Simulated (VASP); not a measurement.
Here is a VASP 6.6.1 calculation.

Contents of INCAR:

```
PREC = Accurate
ENCUT = 600
EDIFF = 1E-8
ISMEAR = 0
SIGMA = 0.01
LREAL = False
LASPH = True
NELM = 60
ALGO = Normal
ISIF = 3
LWAVE = False
LCHARG = False
GGA = CA
NBANDS = 15
IBRION = 6
NFREE = 2
POTIM = 0.015
NSW = 1
```

KPOINTS

```
Automatic mesh
0
Gamma
  6 6 6
```

The input POSCAR:

```
KBr
1.0
    3.9172000000      0.0000000000      0.0000000000
    0.0000000000      3.9172000000      0.0000000000
    0.0000000000      0.0000000000      3.9172000000
K Br
1 1
Direct
    0.0000000000      0.0000000000      0.0000000000
    0.5000000000      0.5000000000      0.5000000000
```

Potentials or basis: VASP PAW LDA potentials, release 64 (K_sv, Br).

Run with:

```sh
$ cat potpaw_LDA.64/K_sv/POTCAR potpaw_LDA.64/Br/POTCAR > POTCAR
$ mpirun -np 1 vasp_std > vasp.out
```

(1) Estimate the elastic constants C11, C12, C44.

(2) Estimate the Voigt bulk modulus.

(3) What does it give for the highest phonon frequency at Γ, LO-TO splitting left out?

Answers

(1) 44, 4, 5 GPa.

(2) 17 GPa.

(3) 86 cm⁻¹.

Note on the elastic constants: the cell is under a tension of 1.3 GPa (a pressure of −1.3 GPa), the mean of the first three numbers on OUTCAR's first "in kB" line. With IBRION = 6, VASP's tables follow a convention in which the nine constants of the upper-left block (C11, C12, …, C33) lack the cell's pressure, while stability, moduli and sound speeds follow from the slopes of stress against strain, which include it. So 1.3 GPa was taken from those nine, and the others, such as C44, are unchanged. That makes C11 44 GPa in place of 45, and the Voigt bulk modulus 17 GPa in place of 19.

Caveat: the cell is under stress, which shifts elastic constants.

Time and hardware: the LDA elastic-constant run behind this (2 atoms in its input) needed 7.6 min on one MPI rank of AMD EPYC 7R13 (Zen 3). The host was shared with other jobs, which can slow a run.
